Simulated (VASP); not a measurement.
# NaO2F (I4_1/amd) in VASP: single point with PBE

Aim: the single point of NaO2F with PBE.

All numbers are computed with VASP 6.6.1; they aren't measurements. Logs are shortened: lines on timing, memory, paths and dates and some standing lists are left out, and cuts for length are marked.

## (1) The cell of the first run

It takes space group I4_1/amd (No. 141, tetragonal). The conventional cell has a = 4.143 Å, b = 4.143 Å, c = 9.351 Å, α = 90.00°, β = 90.00°, γ = 90.00°. O (site symmetry 2mm) has 3 F at 2.05 to 2.09 Å and 3 Na at 2.09 to 2.63 Å and 2 O at 2.72 Å within 2.8 Å. Within 2.7 Å of F (site symmetry -4m2) lie 6 O at 2.05 to 2.09 Å. Within 2.8 Å of Na (site symmetry -4m2) lie 6 O at 2.09 to 2.63 Å.

## (2) Single point, PBE

Input file POSCAR:

```
NaO2F
1.0
    0.0000000000      4.1430170000      0.0000000000
    4.1430170000      0.0000000000      0.0000000000
    2.0715090000      2.0715090000     -4.6753510000
O F Na
4 2 2
Direct
    0.2190000000      0.2190000000      0.5620000000
    0.9690000000      0.4690000000      0.0620000000
    0.5310000000      0.0310000000      0.9380000000
    0.7810000000      0.7810000000      0.4380000000
    0.0000000000      0.0000000000      0.0000000000
    0.7500000000      0.2500000000      0.5000000000
    0.5000000000      0.5000000000      0.0000000000
    0.2500000000      0.7500000000      0.5000000000
```

Input file INCAR.step1:

```
SYSTEM = NaO2F
PREC = Accurate
ENCUT = 520
EDIFF = 1E-6
ISMEAR = -1
SIGMA = 0.1
LREAL = .FALSE.
LASPH = .TRUE.
NELM = 100
ALGO = Normal
ISIF = 2
LWAVE = .FALSE.
LCHARG = .TRUE.
GGA = PE
NBANDS = 36
```

Input file KPOINTS.step1:

```
Automatic mesh
0
G
  9 9 9
  0 0 0
```

Input file INCAR.step2:

```
SYSTEM = NaO2F
PREC = Accurate
ENCUT = 520
EDIFF = 1E-6
ISMEAR = -5
SIGMA = 0.1
LREAL = .FALSE.
LASPH = .TRUE.
NELM = 100
ALGO = Normal
ISIF = 2
LWAVE = .FALSE.
LCHARG = .FALSE.
GGA = PE
LORBIT = 10
NEDOS = 2001
ICHARG = 11
```

Input file KPOINTS.step2:

```
Automatic mesh
0
G
  14 14 14
  0 0 0
```

Potentials or basis: VASP PAW PBE potentials, release 64 (O, F, Na_pv).

On the command line:

```console
$ cat potpaw_PBE.64/O/POTCAR potpaw_PBE.64/F/POTCAR potpaw_PBE.64/Na_pv/POTCAR > POTCAR
$ cp INCAR.step1 INCAR
$ cp KPOINTS.step1 KPOINTS
$ mpirun -np 1 vasp_std > vasp.out
$ cp INCAR.step2 INCAR
$ cp KPOINTS.step2 KPOINTS
$ mpirun -np 1 vasp_std > vasp.out
```

OUTCAR:

```text
SYSTEM = NaO2F
   PREC = Accurate
   ENCUT = 520
   EDIFF = 1E-6
   ISMEAR = -5
   LREAL = .FALSE.
   LASPH = .TRUE.
   NELM = 100
   ISIF = 2
   GGA = PE
   LORBIT = 10
   ICHARG = 11

 ion  position               nearest neighbor table
   1  0.219  0.219  0.562-   8 2.09   8 2.09
   2  0.969  0.469  0.062-   7 2.09   7 2.09
   3  0.531  0.031  0.938-   7 2.09   7 2.09
   4  0.781  0.781  0.438-   8 2.09   8 2.09
   5  0.000  0.000  0.000-
   6  0.750  0.250  0.500-
   7  0.500  0.500  0.000-   3 2.09   2 2.09   3 2.09   2 2.09
   8  0.250  0.750  0.500-   4 2.09   1 2.09   4 2.09   1 2.09

  LATTYP: Found a body centered tetragonal cell.
 ALAT       =     4.1430170000
 C/A-ratio  =     2.2569789117

  Lattice vectors:

 A1 = (  -2.0715090000,   2.0715080000,   4.6753510000)
 A2 = (   2.0715080000,  -2.0715090000,   4.6753510000)
 A3 = (   2.0715090000,   2.0715090000,  -4.6753510000)

Analysis of symmetry for initial positions (statically):
=====================================================================
 Subroutine PRICEL returns:
 Original cell was already a primitive cell.

 Routine SETGRP: Setting up the symmetry group for a
 body centered tetragonal supercell.

 Subroutine GETGRP returns: Found 16 space group operations
 (whereof  8 operations were pure point group operations)
 out of a pool of 16 trial point group operations.

The static configuration has the point symmetry D_2d.
 The point group associated with its full space group is D_4h.

Analysis of symmetry for dynamics (positions and initial velocities):
=====================================================================
 Subroutine PRICEL returns:
 Original cell was already a primitive cell.

 Routine SETGRP: Setting up the symmetry group for a
 body centered tetragonal supercell.

 Subroutine GETGRP returns: Found 16 space group operations
 (whereof  8 operations were pure point group operations)
 out of a pool of 16 trial point group operations.

The dynamic configuration has the point symmetry D_2d.
 The point group associated with its full space group is D_4h.

 Subroutine INISYM returns: Found 16 space group operations
 (whereof  8 operations are pure point group operations),
 and found     1 'primitive' translations

----------------------------------------------------------------------------------------

                                     Primitive cell

  volume of cell :      80.2505

  direct lattice vectors                    reciprocal lattice vectors
     0.000000000  4.143017000  0.000000000     0.000000000  0.241369997  0.106943868
     4.143017000  0.000000000  0.000000000     0.241369997  0.000000000  0.106943868
     2.071509000  2.071509000 -4.675351000     0.000000000  0.000000000 -0.213887685

  length of vectors
     4.143017000  4.143017000  5.517354987     0.264000883  0.264000883  0.213887685

  position of ions in fractional coordinates (direct lattice)
     0.219000000  0.219000000  0.562000000
     0.969000000  0.469000000  0.062000000
     0.531000000  0.031000000  0.938000000
     0.781000000  0.781000000  0.438000000
     0.000000000  0.000000000  0.000000000
     0.750000000  0.250000000  0.500000000
     0.500000000  0.500000000  0.000000000
     0.250000000  0.750000000  0.500000000

  ion indices of the primitive-cell ions
   primitive index   ion index
                 1           1
                 2           2
                 3           3
                 4           4
                 5           5
                 6           6
                 7           7
                 8           8

----------------------------------------------------------------------------------------

 KPOINTS: Automatic mesh

Automatic generation of k-mesh.
 Grid dimensions read from file:
 generate k-points for:   14   14   14

 Generating k-lattice:

  Cartesian coordinates                     Fractional coordinates (reciprocal lattice)
     0.000000000  0.017240714  0.007638848     0.071428571  0.000000000  0.000000000
     0.017240714  0.000000000  0.007638848     0.000000000  0.071428571  0.000000000
     0.000000000  0.000000000 -0.015277692     0.000000000  0.000000000  0.071428571

  Length of vectors
     0.018857206  0.018857206  0.015277692

  Shift w.r.t. Gamma in fractional coordinates (k-lattice)
     0.000000000  0.000000000  0.000000000

 TETIRR: Found   7833 inequivalent tetrahedra from    16464

 Subroutine IBZKPT returns following result:
 ===========================================

 Found    244 irreducible k-points:

 Following reciprocal coordinates:
            Coordinates               Weight
  0.000000  0.000000  0.000000      1.000000
  0.071429  0.000000  0.000000      8.000000
  0.142857  0.000000  0.000000      8.000000
  0.214286  0.000000  0.000000      8.000000
  0.285714  0.000000  0.000000      8.000000
  0.357143  0.000000  0.000000      8.000000
[... 16 lines left out ...]
  0.214286  0.142857  0.000000     16.000000
  0.285714  0.142857  0.000000     16.000000
 [... further k-points ...]
   k-points           NKPTS =    244   k-points in BZ     NKDIM =    244   number of bands    NBANDS=     31
   number of dos      NEDOS =   2001   number of ions     NIONS =      8
   total plane-waves  NPLWV =  43008
   dimension x,y,z NGX =    32 NGY =   32 NGZ =   42
   dimension x,y,z NGXF=    64 NGYF=   64 NGZF=   84
   ions per type =               4   2   2
   NGX,Y,Z   is equivalent  to a cutoff of  12.84, 12.84, 12.66 a.u.
   NGXF,Y,Z  is equivalent  to a cutoff of  25.68, 25.68, 25.31 a.u.
 SYSTEM =  NaO2F
   PREC   = accura    normal or accurate (medium, high low for compatibility)
   ISTART =      0    job   : 0-new  1-cont  2-samecut
   ICHARG =     11    charge: 1-file 2-atom 10-const
   ISPIN  =      1    spin polarized calculation?
   LNONCOLLINEAR =      F non collinear calculations
   LSORBIT =      F    spin-orbit coupling
   LASPH  =      T    aspherical Exc in radial PAW
   ENCUT  =  520.0 eV  38.22 Ry    6.18 a.u.   7.70  7.70 10.26*2*pi/ulx,y,z
   NELM   =    100;   NELMIN=  2; NELMDL=  0     # of ELM steps
   EDIFF  = 0.1E-05   stopping-criterion for ELM
   LREAL  =      F    real-space projection
   EDIFFG = 0.1E-04   stopping-criterion for IOM
   NSW    =      0    number of steps for IOM
   IBRION =     -1    ionic relax: 0-MD 1-quasi-New 2-CG
   NFREE  =      0    steps in history (QN), initial steepest desc. (CG)
   ISIF   =      2    stress and relaxation
   ISYM   =      2    0-nonsym 1-usesym 2-fastsym
   POTIM  = 0.5000    time-step for ionic-motion
   TEBEG  =    0.0;   TEEND  =   0.0 temperature during run
   PSTRESS=    0.0 pullay stress
   NELECT =      52.0000    total number of electrons
   NUPDOWN=      -1.0000    fix difference up-down
   EMIN   =  10.00;   EMAX   =-10.00  energy-range for DOS
   EFERMI =   0.00;   METHOD = LEGACY
   ISMEAR =    -5;   SIGMA  =   0.10  broadening in eV -4-tet -1-fermi 0-gaus
   EFERMI_NEDOS =   21; number of points for ismear=-14 and -15
   IALGO  =     38    algorithm
   IMIX   =      4    mixing-type and parameters
     AMIX     =   0.40;   BMIX     =  1.00
     AMIX_MAG =   1.60;   BMIX_MAG =  1.00
  volume/ion in A,a.u.               =      10.03        67.69
  Fermi-wavevector in a.u.,A,eV,Ry     =   1.416642  2.677065 27.305179  2.006874
  Thomas-Fermi vector in A             =   2.537955
   LORBIT       =     10    0 simple, 1 ext, 2 COOP (PROOUT), +10 PAW based schemes
   GGA     = PE    functional components
   LHFCALC =     F    Hartree Fock is set to
   AEXX    =    0.0000 exact exchange contribution
   IVDW    =     0    specifies the selected vdW correction
   LEPSILON=     F    determine dielectric tensor
   LRPA    =     F    only Hartree local field effects (RPA)
 non-spin polarized calculation
 Fermi weights with tetrahedron method with Bloechl corrections
  energy-cutoff  :      520.00
  volume of cell :       80.25
 maximum number of plane-waves:      2185

 number of electron      51.9999990 magnetization

 Free energy of the ion-electron system (eV)
  ---------------------------------------------------
  ext. energy  EPLUGINS =         0.00000000
  ---------------------------------------------------
  free energy    TOTEN  =       -21.30377337 eV

  energy without entropy =      -21.30377337  energy(sigma->0) =      -21.30377337

 E-fermi :   0.4659     XC(G=0): -10.3810

 val. band max:        0.4981288866   @ k =  -0.2143   0.2143   0.0000
 cond. band min:       0.4605431546   @ k =   0.3571   0.2857   0.1429
 fundamental gap:     -0.0375857320
 Fermi energy:         0.4658606176

 k-point     1 :       0.0000    0.0000    0.0000
  band No.  band energies     occupation
      1     -23.0594      2.00000
      2     -22.5448      2.00000
      3     -19.5913      2.00000
      4     -19.4914      2.00000
      5     -19.4898      2.00000
      6     -19.4898      2.00000
[... 23 lines left out ...]
     30       1.3828      0.00000
     31       8.7227      0.00000

 k-point     2 :       0.0714    0.0000    0.0000
  band No.  band energies     occupation
      1     -23.0529      2.00000
      2     -22.5469      2.00000
      3     -19.5905      2.00000
      4     -19.5121      2.00000
      5     -19.4902      2.00000
      6     -19.4776      2.00000
[... 23 lines left out ...]
     30       1.3827      0.00000
     31       8.8032      0.00000

 k-point     3 :       0.1429    0.0000    0.0000
  band No.  band energies     occupation
      1     -23.0342      2.00000
      2     -22.5539      2.00000
      3     -19.5888      2.00000
      4     -19.5403      2.00000
      5     -19.4912      2.00000
      6     -19.4861      2.00000
[... 23 lines left out ...]
     30       1.3824      0.00000
     31       9.0342      0.00000

 k-point     4 :       0.2143    0.0000    0.0000
  band No.  band energies     occupation
      1     -23.0057      2.00000
      2     -22.5659      2.00000
      3     -19.5901      2.00000
      4     -19.5698      2.00000
      5     -19.5103      2.00000
      6     -19.4923      2.00000
[... 23 lines left out ...]
     30       1.3817      0.00000
     31       9.3880      0.00000

 k-point     5 :       0.2857    0.0000    0.0000
  band No.  band energies     occupation
      1     -22.9708      2.00000
      2     -22.5823      2.00000
      3     -19.6085      2.00000
      4     -19.5871      2.00000
      5     -19.5295      2.00000
      6     -19.4935      2.00000
[... 23 lines left out ...]
     30       1.3810      0.00000
     31       9.8277      0.00000
[... 542 lines left out ...]
     30       1.3239      0.00000
     31       8.8548      0.00000

 k-point    22 :       0.1429    0.1429    0.0000
  band No.  band energies     occupation
      1     -22.9981      2.00000
      2     -22.5745      2.00000
      3     -19.5858      2.00000
      4     -19.5565      2.00000
      5     -19.5211      2.00000
      6     -19.4872      2.00000
[... 23 lines left out ...]
     30       1.1552      0.00000
     31       9.4143      0.00000

 k-point    23 :       0.2143    0.1429    0.0000
  band No.  band energies     occupation
      1     -22.9649      2.00000
      2     -22.5896      2.00000
      3     -19.5906      2.00000
      4     -19.5764      2.00000
      5     -19.5343      2.00000
      6     -19.5063      2.00000
[... 23 lines left out ...]
     30       1.1172      0.00000
     31       9.7727      0.00000

 k-point    24 :       0.2857    0.1429    0.0000
  band No.  band energies     occupation
      1     -22.9272      2.00000
      2     -22.6067      2.00000
      3     -19.6136      2.00000
      4     -19.5890      2.00000
      5     -19.5459      2.00000
      6     -19.5218      2.00000
[... 23 lines left out ...]
     30       1.1127      0.00000
     31      10.1974      0.00000

 [... further k-points ...]

------------------------ aborting loop because EDIFF is reached ----------------------------------------

  FORCE on cell =-STRESS in cart. coord.  units (eV):
  Direction    XX          YY          ZZ          XY          YZ          ZX
  --------------------------------------------------------------------------------------
  -------------------------------------------------------------------------------------
  Total       11.1519682     11.1519682      0.5321762      0.0000000     -0.0000001     -0.0000001
  in kB      222.6457729    222.6457729     10.6247411      0.0000000     -0.0000011     -0.0000011
  external PRESSURE =     151.9720957 kB  Pullay stress =       0.0000000 kB

 VOLUME and BASIS-vectors are now :
 -----------------------------------------------------------------------------
  energy-cutoff  :      520.00
  volume of cell :       80.25
      direct lattice vectors                 reciprocal lattice vectors
     0.000000000  4.143017000  0.000000000     0.000000000  0.241369997  0.106943868
     4.143017000  0.000000000  0.000000000     0.241369997  0.000000000  0.106943868
     2.071509000  2.071509000 -4.675351000     0.000000000  0.000000000 -0.213887685

 POSITION                                       TOTAL-FORCE (eV/Angst)
 -----------------------------------------------------------------------------------
      2.07151      2.07151     -2.62755         0.000000      0.000000     -0.346047
      2.07151      4.14302     -0.28987         0.000000      0.000000     -0.346047
      2.07151      4.14302     -4.38548        -0.000000     -0.000000      0.346047
      4.14302      4.14302     -2.04780        -0.000000     -0.000000      0.346047
      0.00000      0.00000      0.00000        -0.000000     -0.000000     -0.000000
      2.07151      4.14302     -2.33768        -0.000000     -0.000000     -0.000000
      2.07151      2.07151      0.00000         0.000000      0.000000     -0.000000
      4.14302      2.07151     -2.33768        -0.000000      0.000000     -0.000000
 -----------------------------------------------------------------------------------
    total drift:                                0.000000      0.000000     -0.000000

  FREE ENERGIE OF THE ION-ELECTRON SYSTEM (eV)
  ---------------------------------------------------
  free  energy   TOTEN  =       -21.3037733684 eV

  energy  without entropy=      -21.3037733684  energy(sigma->0) =      -21.30377337

 total charge

# of ion       s       p       d       tot
------------------------------------------
    1        1.627   3.113   0.000   4.740
    2        1.627   3.113   0.000   4.740
    3        1.627   3.113   0.000   4.740
    4        1.627   3.113   0.000   4.740
    5        1.790   4.003   0.000   5.793
    6        1.790   4.003   0.000   5.793
    7        0.092   6.043   0.000   6.135
    8        0.092   6.043   0.000   6.135
--------------------------------------------------
tot         10.271  32.543   0.000  42.814
```

Run time: 7.3 min. Hardware: 1 thread of Intel Xeon Platinum 8259CL at 2.50GHz (Skylake/Cascade Lake), shared host; peak memory 0.54 GiB.

Results:

| Property | Result |
| --- | --- |
| Valence electrons inside the program's atomic spheres | O 4.74; F 5.79; Na 6.13 |

Levels at points of the mesh, in eV from the Fermi level:
```csv
k point,band 23,band 24,band 25,band 26,band 27,band 28,band 29,band 30
"(0.00, 0.00, 0.00)",-0.75,-0.75,0.05,0.15,0.76,0.76,0.92,0.92
"(0.50, 0.00, 0.00)",-1.00,-0.90,-0.69,-0.65,0.09,0.24,0.74,0.91
"(0.50, 0.50, 0.00)",-0.69,-0.69,-0.62,-0.62,-0.54,-0.54,0.12,0.12
"(0.00, 0.00, 0.50)",-0.63,-0.63,0.23,0.23,0.73,0.73,0.93,0.93
```
